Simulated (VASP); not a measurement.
# TaMnN2 (P6mm) in VASP: notebook, part 2 of 2

VASP 6.6.1. The steps go on from the part before.

## (4) Relaxation of cell and atoms, PBE, collinear spin, ferromagnetic start

The input, INCAR:

```
PREC = Accurate ; ENCUT = 600
EDIFF = 1E-6 ; ISMEAR = 0
SIGMA = 0.1 ; LREAL = False
LASPH = True ; NELM = 150
ALGO = Normal ; ISIF = 3
LWAVE = False ; LCHARG = False
ISPIN = 2 ; MAGMOM = 0 4 0 0
LORBIT = 11 ; LMAXMIX = 4
GGA = PE ; IBRION = 2
NSW = 90 ; EDIFFG = -0.04
```

The input, KPOINTS:

```
Automatic mesh
0
Gamma
  6 6 4
```

The input, POSCAR:

```
TaMnN2
1.0
    3.4995844700      0.0000000000      0.0000000000
   -1.7497922300      3.0307290500      0.0000000000
    0.0000000000      0.0000000000      5.3850673400
Ta Mn N
1 1 2
Direct
    0.0000000000      0.0000000000      0.4961012800
    0.0000000000      0.0000000000      0.9218508200
    0.3333333300      0.6666666700      0.4893685800
    0.6666666700      0.3333333300      0.4893685800
```

Potentials or basis: VASP PAW PBE potentials, release 64 (Ta_pv, Mn_pv, N).

On the command line:

```bash
$ cat potpaw_PBE.64/Ta_pv/POTCAR potpaw_PBE.64/Mn_pv/POTCAR potpaw_PBE.64/N/POTCAR > POTCAR
$ mpirun -np 1 vasp_std > vasp.out
```

OUTCAR:

```text
PREC = Accurate
   ENCUT = 600
   EDIFF = 1E-6
   ISMEAR = 0
   LREAL = False
   LASPH = True
   NELM = 150
   ISIF = 3
   ISPIN = 2
   LORBIT = 11
   GGA = PE
   IBRION = 2
   NSW = 90
   EDIFFG = -0.04

 ion  position               nearest neighbor table
   1  0.000  0.000  0.496-   3 2.02   4 2.02   3 2.02   4 2.02   4 2.02   3 2.02   2 2.29   2 3.09

   2  0.000  0.000  0.922-   1 2.29   1 3.09
   3  0.333  0.667  0.489-   1 2.02   1 2.02   1 2.02
   4  0.667  0.333  0.489-   1 2.02   1 2.02   1 2.02

  LATTYP: Found a hexagonal cell.
 ALAT       =     3.4995844700
 C/A-ratio  =     1.5387733561

  Lattice vectors:

 A1 = (   3.4995844700,   0.0000000000,   0.0000000000)
 A2 = (  -1.7497922300,   3.0307290500,   0.0000000000)
 A3 = (   0.0000000000,   0.0000000000,   5.3850673400)

Analysis of symmetry for initial positions (statically):
=====================================================================
 Subroutine PRICEL returns:
 Original cell was already a primitive cell.

 Routine SETGRP: Setting up the symmetry group for a
 hexagonal supercell.

 Subroutine GETGRP returns: Found 12 space group operations
 (whereof 12 operations were pure point group operations)
 out of a pool of 24 trial point group operations.

The static configuration has the point symmetry C_6v.

Analysis of symmetry for dynamics (positions and initial velocities):
=====================================================================
 Subroutine PRICEL returns:
 Original cell was already a primitive cell.

 Routine SETGRP: Setting up the symmetry group for a
 hexagonal supercell.

 Subroutine GETGRP returns: Found 12 space group operations
 (whereof 12 operations were pure point group operations)
 out of a pool of 24 trial point group operations.

[... 141 lines left out ...]
   AEXX    =    0.0000 exact exchange contribution
   IVDW    =     0    specifies the selected vdW correction
   LEPSILON=     F    determine dielectric tensor
   LRPA    =     F    only Hartree local field effects (RPA)
 conjugate gradient relaxation of ions
 spin polarized calculation
 Gauss-broadening in eV      SIGMA  =   0.10
  energy-cutoff  :      600.00
  volume of cell :       57.12
 maximum number of plane-waves:      1916
 NGX is ok and might be reduce to    28

--------------------------------------- Ionic step        1  -------------------------------------------

 number of electron      33.9999986 magnetization       4.3123523

 Free energy of the ion-electron system (eV)
  ---------------------------------------------------
  ext. energy  EPLUGINS =         0.00000000
  ---------------------------------------------------
  free energy    TOTEN  =       -31.09040199 eV

  energy without entropy =      -31.07588733  energy(sigma->0) =      -31.08314466

------------------------ aborting loop because EDIFF is reached ----------------------------------------

  FORCE on cell =-STRESS in cart. coord.  units (eV):
  Direction    XX          YY          ZZ          XY          YZ          ZX
  --------------------------------------------------------------------------------------
  -------------------------------------------------------------------------------------
  Total       14.8686355     14.8686355      8.0499605      0.0000000     -0.0000000      0.0000000
  in kB      417.0873003    417.0872993    225.8133435      0.0000007     -0.0000000      0.0000000
  external PRESSURE =     353.3293143 kB  Pullay stress =       0.0000000 kB
[... 2306 lines left out ...]
     22       6.8607      0.00000
     23       6.8607      0.00000

[... ionic steps 4 to 28 ...]

--------------------------------------- Ionic step       29  -------------------------------------------

 number of electron      34.0000015 magnetization       4.3814651

------------------------ aborting loop because EDIFF is reached ----------------------------------------
[... 71 lines left out ...]
--------------------------------------- Ionic step       31  -------------------------------------------

 number of electron      34.0000013 magnetization       4.3720704

 Free energy of the ion-electron system (eV)
  ---------------------------------------------------
  ext. energy  EPLUGINS =         0.00000000
  ---------------------------------------------------
  free energy    TOTEN  =       -33.27586374 eV

  energy without entropy =      -33.26134732  energy(sigma->0) =      -33.26860553

 E-fermi :   4.3150     XC(G=0): -10.7202

 val. band max:        4.3044163764   @ k =   0.1667   0.1667   0.2500
 cond. band min:       4.3439606351   @ k =   0.1667  -0.0000   0.5000
 fundamental gap:      0.0395442587
 Fermi energy:         4.3149565624
[... 1126 lines left out ...]
  FREE ENERGIE OF THE ION-ELECTRON SYSTEM (eV)
  ---------------------------------------------------
  free  energy   TOTEN  =       -33.2758637437 eV

  energy  without entropy=      -33.2613473213  energy(sigma->0) =      -33.26860553

 reached required accuracy - stopping structural energy minimisation

 total charge

# of ion       s       p       d       tot
------------------------------------------
    1        0.343   6.188   2.405   8.936
    2        0.284   6.106   4.942  11.332
    3        1.324   2.271   0.000   3.595
    4        1.324   2.271   0.000   3.595
--------------------------------------------------
tot          3.275  16.837   7.347  27.459

 magnetization (x)

# of ion       s       p       d       tot
------------------------------------------
    1       -0.005   0.009  -0.043  -0.039
    2        0.067   0.020   4.040   4.128
    3        0.006  -0.022   0.000  -0.017
    4        0.006  -0.022   0.000  -0.017
--------------------------------------------------
tot          0.074  -0.015   3.997   4.055
```

CONTCAR:

```text
TaMnN2
   1.00000000000000
     3.5895842516702596    0.0000000000477911   -0.0000000000000000
    -1.7947921206651554    3.1086711470807931    0.0000000000000000
    -0.0000000000000000    0.0000000000000000    5.4281140449196545
  Ta              Mn              N
     1     1     2
Direct
     0.0000000000000000    0.0000000000000000    0.4229149927483962
     0.0000000000000000    0.0000000000000000    0.9020597729518757
     0.3333333300000021    0.6666666699999979    0.5358572471498617
     0.6666666699999979    0.3333333300000021    0.5358572471498617

  0.00000000E+00  0.00000000E+00  0.00000000E+00
  0.00000000E+00  0.00000000E+00  0.00000000E+00
  0.00000000E+00  0.00000000E+00  0.00000000E+00
  0.00000000E+00  0.00000000E+00  0.00000000E+00
```

Run time: 24 min. Hardware: 1 thread of Intel Xeon Platinum 8488C (Sapphire Rapids), shared host; peak memory 0.27 GiB.

What came out:

| Property | Result |
| --- | --- |
| Free energy | -33.2759 eV |
| Relaxed volume | 15.14 Å³/atom |
| Relaxed cell | a = 3.590 Å, b = 3.590 Å, c = 5.428 Å, α = 90.00°, β = 90.00°, γ = 120.00° |
| Space group after relaxing (to 0.1 Å) | P6mm (No. 183) |
| Energy gained by relaxing | 546.4 meV/atom |
| Ionic steps | 31 |
| Pressure after relaxing | 0.0 GPa |
| Largest force after relaxing | 0.037 eV/Å |
| Net moment | 4.37 μB per cell |
| Site moments | Ta -0.04; Mn +4.13; N -0.02 μB |
| Valence electrons inside the program's atomic spheres | Ta 8.94; Mn 11.33; N 3.60 |

Forces in eV/Å, atoms in the order of the input:
```
Ta   0.000  0.000  0.021
Mn   0.000  0.000 -0.037
N    0.000  0.000  0.008
N    0.000  0.000  0.008
```

Stress tensor (GPa, compression positive):
```
 0.13  0.00  0.00
 0.00  0.13  0.00
 0.00  0.00 -0.19
```

Step by step:
| step | energy change (eV) | largest force (eV/Å) | pressure (GPa) | volume (Å³) |
| --- | --- | --- | --- | --- |
| 1 | 0.0000 | 3.8465 | 35.33 | 57.12 |
| 2 | 0.1535 | 0.2366 | -20.14 | 87.15 |
| 3 | -1.4773 | 1.4630 | -3.49 | 69.55 |
| 4 | -1.4831 | 1.5901 | -2.11 | 68.80 |
| 5 | -1.4831 | 1.6331 | -1.62 | 68.55 |
| 6 | -1.6610 | 0.9943 | -0.46 | 68.12 |
| 7 | -1.6973 | 1.0639 | 0.51 | 67.88 |
| 8 | -1.7246 | 1.1988 | 2.87 | 67.37 |
| 9 | -1.8201 | 0.6437 | -2.59 | 69.04 |
| 10 | -1.8208 | 0.6237 | -2.26 | 68.93 |
| 11 | -1.8575 | 0.7453 | -1.45 | 67.78 |
| 12 | -1.8735 | 0.9519 | -0.50 | 66.41 |
| 13 | -1.9267 | 0.8404 | 0.67 | 65.25 |
| 14 | -2.0163 | 0.5037 | 5.21 | 61.84 |
| 15 | -2.0364 | 0.4987 | 4.87 | 61.75 |
| 16 | -2.0901 | 0.5097 | 3.85 | 61.50 |
| 17 | -2.1594 | 0.6971 | 2.44 | 60.99 |
| 18 | -2.1634 | 0.8986 | 2.11 | 60.72 |
| 19 | -2.1649 | 0.8165 | 2.22 | 60.82 |
| 20 | -2.1748 | 0.5258 | 1.02 | 61.17 |
| 21 | -2.1792 | 0.0952 | -0.74 | 61.71 |
| 22 | -2.1793 | 0.1559 | -0.54 | 61.63 |
| 23 | -2.1793 | 0.1694 | -0.52 | 61.62 |
| 24 | -2.1804 | 0.1559 | -0.42 | 61.51 |
| 25 | -2.1827 | 0.1130 | -0.23 | 61.21 |
| 26 | -2.1840 | 0.0803 | 0.24 | 60.60 |
| 27 | -2.1841 | 0.0699 | 0.16 | 60.73 |
| 28 | -2.1845 | 0.0740 | -0.05 | 60.75 |
| 29 | -2.1848 | 0.0806 | -0.36 | 60.79 |
| 30 | -2.1851 | 0.0714 | -0.26 | 60.73 |
| 31 | -2.1855 | 0.0372 | 0.02 | 60.57 |

Final structure:
```
Ta Mn N
1.0
     3.58958    0.00000    0.00000
    -1.79479    3.10867    0.00000
     0.00000    0.00000    5.42811
Ta Mn N
1 1 2
Direct
  0.00000 0.00000 0.42291
  0.00000 0.00000 0.90206
  0.33333 0.66667 0.53586
  0.66667 0.33333 0.53586
```

Levels at points of the mesh, in eV from the Fermi level:
Spin up:
```tsv
k point	band 16	band 17	band 18	band 19	band 20	band 21	band 22	band 23
(0.00, 0.00, 0.00)	-2.73	-2.73	-0.51	-0.51	0.41	4.62	4.62	4.75
(0.50, 0.00, 0.00)	-2.03	-2.02	-0.81	-0.32	0.14	1.10	2.71	4.08
(0.00, 0.00, 0.50)	-2.71	-2.30	-0.90	-0.90	0.38	1.10	4.55	4.55
(0.50, 0.00, 0.50)	-2.37	-1.82	-0.83	-0.33	1.00	1.42	2.27	2.33
```
Spin down:
```
           k point  band 13  band 14  band 15  band 16  band 17  band 18
(0.00, 0.00, 0.00)    -1.40    -1.40    -0.68     0.26     1.17     1.17
(0.50, 0.00, 0.00)    -1.58    -0.86    -0.05     0.40     0.89     1.13
(0.00, 0.00, 0.50)    -1.22    -1.22     0.20     0.23     1.11     1.11
(0.50, 0.00, 0.50)    -0.85    -0.22     0.27     0.50     1.01     1.14
```

Caveat: spin-orbit coupling is left out, which moves the levels of the heavy elements; a cell with one magnetic atom can't hold antiferromagnetic order, which such compounds often take.

## (5) Summary

| task | cell | cutoff (eV) | gap on the mesh (eV) | pressure (GPa) | moment (μB) | largest force (eV/Å) |
| --- | --- | --- | --- | --- | --- | --- |
| single point | a = 3.500, b = 3.500, c = 5.385 Å, angles 90.0, 90.0, 120.0°, 4 atoms, atomic positions A | 520 | none | 35.4 | 4.31 | 3.85 |
| single point | a = 3.585, b = 3.585, c = 5.424 Å, angles 90.0, 90.0, 120.0°, 4 atoms, atomic positions B | 520 | none | 0.4 | 4.36 | 0.04 |
| relaxation of cell and atoms | relaxed from a = 3.500, b = 3.500, c = 5.385 Å, angles 90.0, 90.0, 120.0°, 4 atoms, atomic positions A | 600 | none | 0.0 | 4.37 | 0.04 |

Alike in all rows: level PBE; potentials or basis VASP PAW PBE potentials, release 64 (Ta_pv, Mn_pv, N); spin collinear, ferromagnetic start; k mesh 6 × 6 × 4; smearing gaussian 0.1 eV.

Caveats: spin-orbit coupling is left out, which moves the levels of the heavy elements; a cell with one magnetic atom can't hold antiferromagnetic order, which such compounds often take; the stress differs along the axes, from 23 to 42 GPa (at least some runs); forces of over 1 eV/Å act on the atoms, so gaps and moduli don't describe the material at rest (at least some runs).

Absolute energies hang on the potentials; compare differences alone.

The gap in the log of VASP goes by the Fermi energy; the results here count the filled bands.